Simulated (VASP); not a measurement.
# CsZn4AgAs3 (a cell with a defect) in VASP: further runs

The runs below take CsZn4AgAs3 (a cell with a defect) through single point, with PBE.

Everything below comes from runs of VASP 6.6.1. Logs are shortened: lines on timing, memory, paths and dates and some standing lists are left out, and cuts for length are marked.

### 1 The cell of the first run

The cell holds a defect, 9 atoms: a = 4.496 Å, b = 4.595 Å, c = 11.051 Å, α = 90.71°, β = 92.69°, γ = 92.05°.

### 2 Single point, PBE

INCAR

```
PREC = Accurate
ENCUT = 400
EDIFF = 1E-6
ISMEAR = 0
SIGMA = 0.1
LREAL = False
LASPH = True
NELM = 120
ALGO = Normal
ISIF = 2
LWAVE = False
LCHARG = False
GGA = PE
NBANDS = 52
GGA_COMPAT = False
```

KPOINTS

```
regular mesh
0
Gamma
  3 3 2
```

POSCAR

```
CsZn4AgAs3
1.0
    4.4943540000     -0.0817670000     -0.1041980000
   -0.0817670000      4.5945080000     -0.0289040000
   -0.2635810000     -0.0731150000     11.0472380000
Cs Zn As Ag
1 4 3 1
Direct
    0.9480924174      0.9813653282      0.5019240752
    0.9967061884      0.5372889983      0.1525942134
    0.5003202360      0.0305117490      0.1758981095
    0.9729955820      0.5299059152      0.8387887175
    0.5515135793     -0.0100345928      0.8480116543
    0.5320423390      0.4690054906      0.2886681614
    0.4950188501      0.5130848397      0.7194583097
    0.0283442631      0.9827028271      0.0085533106
    0.6261505179      0.4402621068      0.9934941175
```

Potentials or basis: VASP PAW PBE potentials, release 64 (Cs_sv, Zn, As, Ag).

Launch:

```bash
$ cat potpaw_PBE.64/Cs_sv/POTCAR potpaw_PBE.64/Zn/POTCAR potpaw_PBE.64/As/POTCAR potpaw_PBE.64/Ag/POTCAR > POTCAR
$ mpirun -np 1 vasp_std > vasp.out
```

OUTCAR:

```text
PREC = Accurate
   ENCUT = 400
   EDIFF = 1E-6
   ISMEAR = 0
   LREAL = False
   LASPH = True
   NELM = 120
   ISIF = 2
   GGA = PE

 ion  position               nearest neighbor table
   1  0.948  0.981  0.502-
   2  0.997  0.537  0.153-   9 2.39   8 2.61   6 2.64   6 2.81
   3  0.500  0.031  0.176-   6 2.35   8 2.75   9 2.84   6 2.88
   4  0.973  0.530  0.839-   9 2.40   7 2.47   7 2.75   8 2.78   5 2.89
   5  0.552  0.990  0.848-   7 2.59   9 2.61   8 2.72   7 2.82   4 2.89   9 3.03
   6  0.532  0.469  0.289-   3 2.35   2 2.64   2 2.81   3 2.88
   7  0.495  0.513  0.719-   4 2.47   5 2.59   4 2.75   5 2.82   9 3.08
   8  0.028  0.983  0.009-   2 2.61   5 2.72   3 2.75   4 2.78   9 2.82   9 3.02
   9  0.626  0.440  0.993-   2 2.39   4 2.40   5 2.61   8 2.82   3 2.84   8 3.02   5 3.03   7 3.08

  LATTYP: Found a triclinic cell.
 ALAT       =     4.4963052546
 B/A-ratio  =     2.6964468672
 C/A-ratio  =     1.0220227887
 COS(alpha) =     0.0019110587
 COS(beta)  =     0.0358221655
 COS(gamma) =     0.4135955563

  Lattice vectors:

 A1 = (  -4.4943540000,   0.0817670000,   0.1041980000)
 A2 = (  -4.7579350000,   0.0086520000,  11.1514360000)
 A3 = (  -0.0817670000,   4.5945080000,  -0.0289040000)

Analysis of symmetry for initial positions (statically):
=====================================================================
 Subroutine PRICEL returns:
 Original cell was already a primitive cell.

 Routine SETGRP: Setting up the symmetry group for a
 triclinic supercell.

 Subroutine GETGRP returns: Found  1 space group operations
 (whereof  1 operations were pure point group operations)
 out of a pool of  2 trial point group operations.

The static configuration has the point symmetry C_1 .

Analysis of symmetry for dynamics (positions and initial velocities):
=====================================================================
 Subroutine PRICEL returns:
 Original cell was already a primitive cell.

 Routine SETGRP: Setting up the symmetry group for a
 triclinic supercell.

 Subroutine GETGRP returns: Found  1 space group operations
 (whereof  1 operations were pure point group operations)
 out of a pool of  2 trial point group operations.

The dynamic configuration has the point symmetry C_1 .

[... 99 lines left out ...]
   EDIFFG = 0.1E-04   stopping-criterion for IOM
   NSW    =      0    number of steps for IOM
   IBRION =     -1    ionic relax: 0-MD 1-quasi-New 2-CG
   NFREE  =      0    steps in history (QN), initial steepest desc. (CG)
   ISIF   =      2    stress and relaxation
   ISYM   =      2    0-nonsym 1-usesym 2-fastsym
   POTIM  = 0.5000    time-step for ionic-motion
   TEBEG  =    0.0;   TEEND  =   0.0 temperature during run
   PSTRESS=    0.0 pullay stress
   NELECT =      83.0000    total number of electrons
   NUPDOWN=      -1.0000    fix difference up-down
   EMIN   =  10.00;   EMAX   =-10.00  energy-range for DOS
   EFERMI =   0.00;   METHOD = LEGACY
   ISMEAR =     0;   SIGMA  =   0.10  broadening in eV -4-tet -1-fermi 0-gaus
   EFERMI_NEDOS =   21; number of points for ismear=-14 and -15
   IALGO  =     38    algorithm
   IMIX   =      4    mixing-type and parameters
     AMIX     =   0.40;   BMIX     =  1.00
     AMIX_MAG =   1.60;   BMIX_MAG =  1.00
  volume/ion in A,a.u.               =      25.32       170.89
  Fermi-wavevector in a.u.,A,eV,Ry     =   1.169090  2.209260 18.596061  1.366772
  Thomas-Fermi vector in A             =   2.305568
   LORBIT       =      0    0 simple, 1 ext, 2 COOP (PROOUT), +10 PAW based schemes
   GGA     = PE    functional components
   LHFCALC =     F    Hartree Fock is set to
   AEXX    =    0.0000 exact exchange contribution
   IVDW    =     0    specifies the selected vdW correction
   LEPSILON=     F    determine dielectric tensor
   LRPA    =     F    only Hartree local field effects (RPA)
 non-spin polarized calculation
 Gauss-broadening in eV      SIGMA  =   0.10
  energy-cutoff  :      400.00
  volume of cell :      227.91
 maximum number of plane-waves:      4176
 NGX is ok and might be reduce to    30
   NGX = 15   NGY = 15   NGZ = 35

 number of electron      83.0000003 magnetization

 Free energy of the ion-electron system (eV)
  ---------------------------------------------------
  ext. energy  EPLUGINS =         0.00000000
  ---------------------------------------------------
  free energy    TOTEN  =       -22.04618736 eV

  energy without entropy =      -22.03248960  energy(sigma->0) =      -22.03933848

 E-fermi :   2.9745     XC(G=0):  -9.2204

 val. band max:        2.9630005145   @ k =  -0.0000   0.3333  -0.0000
 cond. band min:       3.0423985632   @ k =   0.0000   0.0000   0.0000
 fundamental gap:      0.0793980487
 Fermi energy:         2.9745277706

 k-point     1 :       0.0000    0.0000    0.0000
  band No.  band energies     occupation
      1     -19.7541      2.00000
      2      -8.8486      2.00000
      3      -8.2860      2.00000
      4      -7.8102      2.00000
      5      -6.4637      2.00000
      6      -6.4387      2.00000
[... 539 lines left out ...]
     51       7.5153      0.00000
     52       7.6233      0.00000

------------------------ aborting loop because EDIFF is reached ----------------------------------------

  FORCE on cell =-STRESS in cart. coord.  units (eV):
  Direction    XX          YY          ZZ          XY          YZ          ZX
  --------------------------------------------------------------------------------------
  -------------------------------------------------------------------------------------
  Total       -0.6341951      1.1069974     -0.7138592      1.4027332      1.2411102      0.3688665
  in kB       -4.4583580      7.7821336     -5.0183927      9.8611408      8.7249393      2.5931118
  external PRESSURE =      -0.5648724 kB  Pullay stress =       0.0000000 kB

 VOLUME and BASIS-vectors are now :
 -----------------------------------------------------------------------------
  energy-cutoff  :      400.00
  volume of cell :      227.91
      direct lattice vectors                 reciprocal lattice vectors
     4.494354000 -0.081767000 -0.104198000     0.222697905  0.003996877  0.005339902
    -0.081767000  4.594508000 -0.028904000     0.003996877  0.217731958  0.001536400
    -0.263581000 -0.073115000 11.047238000     0.002110953  0.000607373  0.090574750

 POSITION                                       TOTAL-FORCE (eV/Angst)
 -----------------------------------------------------------------------------------
      4.04852      4.39467      5.41772         0.125347      0.048199      0.018071
      4.39540      2.37592      1.56636         1.253986      0.143577      1.124304
      2.19976      0.08642      1.89017        -0.116410     -1.056298     -0.457587
      4.10857      2.29377      9.14960         1.818885      0.355365     -0.676942
      2.17423      4.44131      9.28211        -0.394214     -0.258178     -0.127566
      2.27675      2.09024      3.11999        -0.396392      0.971795     -0.158981
      1.99320      2.26429      7.88162        -0.609062     -0.071727      0.305649
      0.04478      4.51209      0.06313         0.099620      0.126130     -0.270571
      2.51628      1.89895     10.89740        -1.781759     -0.258863      0.243622
 -----------------------------------------------------------------------------------
    total drift:                                0.000917      0.000253     -0.002268

  FREE ENERGIE OF THE ION-ELECTRON SYSTEM (eV)
  ---------------------------------------------------
  free  energy   TOTEN  =       -22.0461873584 eV

  energy  without entropy=      -22.0324895961  energy(sigma->0) =      -22.03933848
```

stdout:

```text
POSCAR found type information on POSCAR CsZnAsAg
 POSCAR found :  4 types and       9 ions
 scaLAPACK will be used
 LDA part: xc-table for (Slater+PW92), standard interpolation
 POSCAR, INCAR and KPOINTS ok, starting setup
 FFT: planning ... GRIDC
 FFT: planning ... GRID_SOFT
 FFT: planning ... GRID
 WAVECAR not read
 entering main loop
```

Run time: 94 s. Hardware: 1 thread of Intel Xeon (Emerald Rapids), shared host; peak memory 0.29 GiB.

What came out:

| Property | Result |
| --- | --- |
| Free energy | -22.0462 eV |
| Pressure | -0.1 GPa |
| Largest force | 1.973 eV/Å |
| Band gap on the k mesh | zero (an odd number of electrons rules out a gap without spin polarisation) |

Forces on the atoms (eV/Å):
```
Cs   0.125  0.048  0.018
Zn   1.254  0.144  1.124
Zn  -0.116 -1.056 -0.458
Zn   1.819  0.355 -0.677
Zn  -0.394 -0.258 -0.128
As  -0.396  0.972 -0.159
As  -0.609 -0.072  0.306
As   0.100  0.126 -0.271
Ag  -1.782 -0.259  0.244
```

Caveat: the k points lie up to 0.47 Å⁻¹ apart, too coarse for converged energies and pressures of a metal; spin-orbit coupling is left out, which moves the levels of the heavy elements.

### 3 Single point, PBE

INCAR

```
SYSTEM = CsZn4AgAs3
ALGO = Normal ; EDIFF = 1E-6
ENCUT = 400 ; GGA = PE
GGA_COMPAT = .False. ; ISIF = 2
ISMEAR = 0 ; LASPH = .True.
LCHARG = .True. ; LELF = .True.
LREAL = .False. ; LVHAR = .True.
LWAVE = .False. ; NBANDS = 52
NELM = 120 ; PREC = Accurate
SIGMA = 0.1
```

KPOINTS

```
k-points
0
Gamma
  3 3 2
  0 0 0
```

POSCAR

```
CsZn4AgAs3
1.0
    4.4943540000     -0.0817670000     -0.1041980000
   -0.0817670000      4.5945080000     -0.0289040000
   -0.2635810000     -0.0731150000     11.0472380000
Cs Zn As Ag
1 4 3 1
Direct
    0.9400730122      0.9942205485      0.4979322142
    1.0099942569      0.5470713434      0.1511654707
    0.5065599515      0.0091928649      0.1748725106
    1.0175690343      0.5508778712      0.8279042447
    0.5377477877     -0.0293051021      0.8471100387
    0.5429489482      0.4807342597      0.3014579153
    0.4841581695      0.4958631444      0.7244754518
    0.0369066221      0.9767225232      0.0038802264
    0.5995437670      0.4383529030      0.9979214183
```

Potentials or basis: VASP PAW PBE potentials, release 64 (Cs_sv, Zn, As, Ag).

Launch:

```bash
$ cat potpaw_PBE.64/Cs_sv/POTCAR potpaw_PBE.64/Zn/POTCAR potpaw_PBE.64/As/POTCAR potpaw_PBE.64/Ag/POTCAR > POTCAR
$ mpirun -np 1 vasp_std > vasp.out
```

It took 86 s on 1 thread of Intel Xeon (Emerald Rapids), shared host; peak memory 0.28 GiB.

The run converged. Its results:

```
Free energy            : -22.4103 eV
Pressure               : -1.9 GPa
Largest force          : 1.286 eV/Å
Band gap on the k mesh : zero (an odd number of electrons rules out a gap without spin polarisation)
```

Forces in eV/Å, atoms in the order of the input:
```
Cs   0.179  0.049  0.082
Zn   0.795 -0.008  0.866
Zn  -0.067 -0.225  0.106
Zn  -0.115  0.087  0.445
Zn  -0.177  0.166  0.216
As  -0.401  0.171 -1.209
As   0.281 -0.258 -0.059
As   0.070  0.252 -0.074
Ag  -0.566 -0.234 -0.373
```

Stress tensor (GPa, compression positive):
```
-1.35  0.55  0.34
 0.55 -1.19  0.39
 0.34  0.39 -3.23
```

Levels at points of the mesh, in eV from the Fermi level:
```tsv
k point	band 38	band 39	band 40	band 41	band 42	band 43	band 44	band 45
(0.00, 0.00, 0.00)	-1.58	-0.91	-0.66	-0.55	-0.48	-0.11	0.03	0.49
(0.00, 0.00, 0.50)	-1.55	-1.22	-0.90	-0.59	-0.17	-0.02	0.40	0.79
```

Caveat: the k points lie up to 0.47 Å⁻¹ apart, too coarse for converged energies and pressures of a metal; spin-orbit coupling is left out, which moves the levels of the heavy elements.

### 4 Single point, PBE

INCAR

```
SYSTEM = CsZn4AgAs3
ALGO = Normal ; EDIFF = 1E-6
ENCUT = 400 ; GGA = PE
GGA_COMPAT = .FALSE. ; ISIF = 2
ISMEAR = 0 ; LASPH = .TRUE.
LCHARG = .TRUE. ; LELF = .TRUE.
LREAL = .FALSE. ; LVHAR = .TRUE.
LWAVE = .FALSE. ; NBANDS = 52
NELM = 120 ; PREC = Accurate
SIGMA = 0.1
```

KPOINTS

```
k-points
0
G
  3 3 2
  0 0 0
```

POSCAR

```
CsZn4AgAs3
1.0
    4.4943540000     -0.0817670000     -0.1041980000
   -0.0817670000      4.5945080000     -0.0289040000
   -0.2635810000     -0.0731150000     11.0472380000
Cs Zn As Ag
1 4 3 1
Direct
    0.9337562207      1.0064908420      0.4944372650
    1.0328824932      0.5564816606      0.1544107075
    0.5114387656     -0.0140432444      0.1742239998
    1.0579198989      0.5720142804      0.8199856506
    0.5228553175     -0.0453918027      0.8473047719
    0.5483324171      0.4938986408      0.3080319975
    0.4776313666      0.4770359599      0.7287841070
    0.0455481860      0.9736104838     -0.0007684032
    0.5698582904      0.4346487374      1.0010052450
```

Launch:

```bash
$ cat potpaw_PBE.64/Cs_sv/POTCAR potpaw_PBE.64/Zn/POTCAR potpaw_PBE.64/As/POTCAR potpaw_PBE.64/Ag/POTCAR > POTCAR
$ mpirun -np 1 vasp_std > vasp.out
```

It took 97 s on 1 thread of Intel Xeon (Emerald Rapids), shared host; peak memory 0.29 GiB.

The run converged. Its results:

```yaml
Free_energy: -22.1054 eV
Pressure: -1.7 GPa
Largest_force: 2.421 eV/Å
Band_gap_on_the_k_mesh: zero (an odd number of electrons rules out a gap without spin polarisation)
```

Forces in eV/Å, atoms in the order of the input:
```
Cs   0.242  0.069  0.185
Zn   0.234 -0.099  0.410
Zn   0.013  0.089  0.177
Zn  -2.070  0.271  1.224
Zn   0.179  0.479  0.399
As  -0.409 -0.087 -1.589
As   1.880 -0.673 -0.940
As  -0.085  0.157  0.207
Ag   0.015 -0.207 -0.075
```

Stress tensor (GPa, compression positive):
```
 0.15  0.03 -0.96
 0.03 -1.48  0.45
-0.96  0.45 -3.63
```

Levels at points of the mesh, in eV from the Fermi level:
```
           k point  band 38  band 39  band 40  band 41  band 42  band 43  band 44  band 45
(0.00, 0.00, 0.00)    -1.61    -1.14    -0.79    -0.74    -0.45    -0.11     0.02     0.37
(0.00, 0.00, 0.50)    -1.59    -1.40    -0.95    -0.80    -0.15     0.02     0.31     0.54
```

Caveat: the k points lie up to 0.47 Å⁻¹ apart, too coarse for converged energies and pressures of a metal; spin-orbit coupling is left out, which moves the levels of the heavy elements.

### 5 The runs side by side

```csv
cell,gap on the mesh (eV),pressure (GPa),largest force (eV/Å)
"as given, atomic positions A",none,-0.1,1.97
"as given, atomic positions B",none,-1.9,1.29
"as given, atomic positions C",none,-1.7,2.42
```

Alike in all rows: task single point; level PBE; potentials or basis VASP PAW PBE potentials, release 64 (Cs_sv, Zn, As, Ag); no spin polarisation; k mesh 3 × 3 × 2; cutoff (eV) 400; smearing gaussian 0.1 eV.

Caveats: all runs use coarse meshes; spin-orbit coupling is left out, which moves the levels of the heavy elements.

Total energies depend on the potentials used, so only differences within one code and one set of settings carry meaning.

The gap in the log of VASP goes by the Fermi energy; the results here count the filled bands.